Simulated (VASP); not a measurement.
A run of VASP 6.6.1 is set up as follows.

INCAR

```
SYSTEM = W
  ALGO = Fast
  EDIFF = 1E-6
  ENCUT = 520
  GGA = CA
  ISIF = 2
  ISMEAR = 0
  LASPH = .TRUE.
  LCHARG = .FALSE.
  LREAL = .FALSE.
  LWAVE = .FALSE.
  NBANDS = 13
  NELM = 100
  PREC = Accurate
  SIGMA = 0.15
```

Contents of KPOINTS:

```
k-points
0
G
  22 22 22
  0 0 0
```

The input POSCAR:

```
W
1.0
    0.0000000000      2.2636706785      1.5786839312
    2.2636706785      0.0000000000      1.5786839312
    2.2636706785      2.2636706785      0.0000000000
W
1
Direct
    0.0000000000      0.0000000000      0.0000000000
```

Potentials or basis: VASP PAW LDA potentials, release 64 (W_sv).

Command:

```bash
$ cat potpaw_LDA.64/W_sv/POTCAR > POTCAR
$ mpirun -np 1 vasp_std > vasp.out
```

Question: What does it give for the band gap on the k mesh?

Answer: Zero (bands 7 and 8 overlap by 6.17 eV).

Question: Estimate the pressure.

Answer: -13.1 GPa.

Stress tensor (GPa, compression positive):
```
-14.44   0.00   0.00
  0.00 -14.44   0.00
  0.00   0.00 -10.42
```

Caveat: the cell stands under tension; spin-orbit coupling is left out, which moves the levels of the heavy elements.

Cost: the LDA single point behind this took 94 s of wall time on one MPI rank of Intel Xeon Platinum 8488C (Sapphire Rapids). The host was shared with other jobs, which can slow a run.
